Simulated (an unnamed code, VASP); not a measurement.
**WSe2 in VASP and in the unnamed code**

```xyz
3
Lattice="3.2080 0.0000 0.0000 -1.6040 2.7782 0.0000 0.0000 0.0000 24.7600" Properties=species:S:1:pos:R:3 pbc="T T T"
Se    1.6040    0.9261    7.7298
Se    1.6040    0.9261   11.1126
W     0.0000    1.8522    9.4215
```

Alike in both runs: task single point; functional PBEsol; dispersion D3(BJ); k mesh 12 × 12 × 1; occupations gaussian, width 0.04 eV; no spin polarisation.

|  | VASP | unnamed code |
| --- | --- | --- |
| version | VASP 6.6.1 | unnamed code |
| potentials or method | VASP PAW PBE potentials, release 64 (Se, W_sv), cutoff 400 eV | scalar-relativistic, plane waves, PAW |
| valence electrons in the cell | 26 | 46 |

The unnamed code gave:

```
gap on the k mesh at the Fermi level (eV) : 1.60
least direct gap on the mesh (eV)         : 1.96
rms of the force components (eV/Å)        : 0.017
```

Problem. Estimate VASP's values.

Solution. gap on the k mesh at the Fermi level (eV): 1.60; least direct gap on the mesh (eV): 1.96; rms of the force components (eV/Å): 0.049.

VASP's potentials were made for PBE, not for PBEsol, and the unnamed code warns of the same on its side. VASP's potentials hold 26 valence electrons a cell and the unnamed code's 46, so a difference there can come from the potentials and not from the codes. The unnamed code's warnings: xc potential rough in thin density.

Spin-orbit coupling is off throughout.

How long it took:

- unnamed code: 7.2 s of wall time on 2 threads of an Intel Xeon Platinum 8488C (Sapphire Rapids), started by `dft run input.yaml --threads 2 --pin off --max-ram 5120MiB --backend cpu --events-out ev --progress --plain --runs-dir out`.

Each time is that of a single run on a shared host, so it is rough. A time includes anything else that the run computed. The unnamed code was a development build. These times show the scale of the cost.
